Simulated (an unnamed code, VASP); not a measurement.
## ScAl3N4: VASP beside the unnamed code

Contents of INCAR:

```
SYSTEM = ScAl3N4
  ALGO = Normal
  EDIFF = 1E-7
  EDIFFG = -0.05
  ENCUT = 600
  GGA = PE
  IBRION = 2
  ISIF = 3
  ISMEAR = 0
  LASPH = .True.
  LCHARG = .False.
  LREAL = .False.
  LWAVE = .False.
  NELM = 80
  NSW = 100
  PREC = Accurate
  SIGMA = 0.1
```

File KPOINTS:

```
k-points
0
Gamma
  6 6 6
  0 0 0
```

File POSCAR:

```
ScAl3N4
1.0
   -3.2215000000      0.0000000000      0.0000000000
    0.0000000000      5.5798016766      0.0000000000
    1.6107500000     -2.7899008383     -5.0615000000
Sc Al N
1 3 4
Direct
    0.0000000000      0.3333333300      0.0000000000
    0.5000000000      0.8333333300      0.0000000000
    0.7500000000      0.4166666700      0.5000000000
    0.2500000000      0.9166666700      0.5000000000
    0.8090000000      0.1423333300      0.6180000000
    0.3090000000      0.6423333300      0.6180000000
    0.5590000000      0.2256666700      0.1180000000
    0.0590000000      0.7256666700      0.1180000000
```

Input for the unnamed code:

```yaml
crystal:
  lattice:
    - [-3.2215, 0.0, 0.0]
    - [0.0, 5.5798016766, 0.0]
    - [1.61075, -2.7899008383, -5.0615]
  atoms:
    - { symbol: Sc, position: [0.0, 0.33333333, 0.0] }
    - { symbol: Al, position: [0.5, 0.83333333, 0.0] }
    - { symbol: Al, position: [0.75, 0.41666667, 0.5] }
    - { symbol: Al, position: [0.25, 0.91666667, 0.5] }
    - { symbol: "N", position: [0.809, 0.14233333, 0.618] }
    - { symbol: "N", position: [0.309, 0.64233333, 0.618] }
    - { symbol: "N", position: [0.559, 0.22566667, 0.118] }
    - { symbol: "N", position: [0.059, 0.72566667, 0.118] }
basis:
  ecutwfc: 420
kpoints:
  mp_grid: { grid: [6, 6, 6] }
hamiltonian:
  xc: pbe
  pseudopotentials: { kind: paw, paw: { folder: soft_1 } }
scf:
  occupations: { method: gaussian, width: 0.1 }
output:
  forces: true
  stress: true
  eigenvalues: true
relax:
  adjacent_minimum: "off"
  f_tol: 0.05
  max_steps: 80
  cell: { stress_tol: 0.5 }
```

Alike in both runs: task relaxation of cell and atoms; functional PBE; k mesh 6 × 6 × 6; occupations gaussian, width 0.1 eV; no spin polarisation.

|  | VASP | unnamed code |
| --- | --- | --- |
| version | VASP 6.6.1 | unnamed code |
| potentials or method | VASP PAW PBE potentials, release 64 (Sc_sv, Al, N) | scalar-relativistic, plane waves, PAW |
| plane-wave cutoff (eV) | 600 | 420 |
| valence electrons in the cell | 40 | 40 |

|  | VASP | unnamed code | unnamed code less VASP |
| --- | --- | --- | --- |
| gap on the k mesh at the Fermi level, each at its own relaxed structure (eV) | 3.61 | 3.58 | -0.030 |
| relaxed volume (Å³/atom) | 11.57 | 11.57 | -0.003 |
| relaxed length of the cell vector where the two differ most in proportion (Å) | 3.222 | 3.227 | +0.0050 |

Time and hardware:

- unnamed code: 14 s of wall time on 8 threads of an Intel Xeon Platinum 8488C (Sapphire Rapids), started by `dft run input.yaml --threads 8 --pin off --max-ram 22528MiB --backend cpu --events-out ev --progress --plain --runs-dir out`.

Each time is that of a single run on a shared host, so it is rough. The unnamed code's time covers its whole relaxation, of 6 steps. The unnamed code was a development build.
